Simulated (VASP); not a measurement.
Set up this calculation in VASP 6.6.1, as the native input.

```yaml
Task: electric field gradients
Functional: PBE
Potentials_or_basis: VASP PAW PBE potentials, release 64 (Mg, Se)
Cutoff: 520 eV
k_mesh: 7 × 7 × 4
Occupations: fermi-dirac, width 0.01 eV
Spin: no spin polarisation
Dipole_correction: no
Further_INCAR_settings: ALGO = Normal; EDIFF = 1e-08; NBANDS = 16
```

The structure of MgSe lies in POSCAR:

```
MgSe
1.0
    4.0948231969      0.0000000000      0.0000000000
   -2.0474115985      3.5462209126      0.0000000000
    0.0000000000      0.0000000000      6.8167178300
Mg Se
2 2
Direct
    0.6666666667      0.3333333333      0.4983122400
    0.3333333333      0.6666666667      0.9983122400
    0.6666666667      0.3333333333      0.8766877600
    0.3333333333      0.6666666667      0.3766877600
```

This cell differs from its parent crystal: equal xx and yy strain of -3 %.

One way to write it, as run:

INCAR

```
ALGO     = Normal         # electronic algorithm
EDIFF    = 1E-8           # SCF threshold, eV
ENCUT    = 520            # plane-wave cutoff, eV
GGA      = PE             # functional
GGA_COMPAT= False        
ISIF     = 2              # what is computed and relaxed
ISMEAR   = -1             # smearing method
LASPH    = True           # aspherical terms in the spheres
LCHARG   = False          # write CHGCAR
LEFG     = True         
LREAL    = False          # projectors in reciprocal space
LWAVE    = False          # write WAVECAR
NBANDS   = 16             # bands
NELM     = 120            # most SCF steps
PREC     = Accurate       # precision mode
SIGMA    = 0.01           # smearing width, eV
```

KPOINTS

```
k-points
0
Gamma
  7 7 4
```

Potentials or basis: VASP PAW PBE potentials, release 64 (Mg, Se).

The run is started by

```console
$ cat potpaw_PBE.64/Mg/POTCAR potpaw_PBE.64/Se/POTCAR > POTCAR
$ mpirun -np 1 vasp_std > vasp.out
```

It gave:

* Pressure: 4.6 GPa
* Largest force: 0.239 eV/Å
* Band gap on the k mesh: 2.94 eV, direct

Caveat: the cell differs from its parent crystal (equal xx and yy strain of -3 %); without QUAD_EFG the Cq values of the log hold for a quadrupole moment of 1 mb, not for the nuclei.

Wall time 24 s on 1 thread of Intel(R) Xeon(R) 6975P-C (Granite Rapids) (shared host), peak memory 0.22 GiB.
